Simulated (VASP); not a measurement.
Mg5C, 6 atoms in the cell. The cell holds a slab with vacuum, 6 atoms: a = 3.210 Å, b = 3.210 Å, c = 25.814 Å, α = 90.00°, β = 90.00°, γ = 120.00°. 

| Item | Value |
| --- | --- |
| Program | VASP 6.6.1 |
| Task | single point |
| Functional | PBE |
| Potentials or basis | VASP PAW PBE potentials, release 64 (Mg, C) |
| Cutoff | 520 eV |
| k mesh | 9 × 9 × 1 |
| Occupations | gaussian, width 0.1 eV |
| Spin | no spin polarisation |
| Dipole correction | yes |
| Further INCAR settings | ALGO = Normal; EDIFF = 1e-06; NBANDS = 16; NELMDL = -8 |

Potentials or basis: VASP PAW PBE potentials, release 64 (Mg, C).

The run is started by

```bash
$ cat potpaw_PBE.64/Mg/POTCAR potpaw_PBE.64/C/POTCAR > POTCAR
$ mpirun -np 1 vasp_std > vasp.out
```

Hardware: 1 thread of Intel Xeon 8481C (shared host).

Question: How long does it take, and how much memory?

Answer: Run time: 4.1 min on 1 thread of Intel Xeon 8481C (shared host), peak memory 0.38 GiB. Counts: scf iterations 31, k points 41.
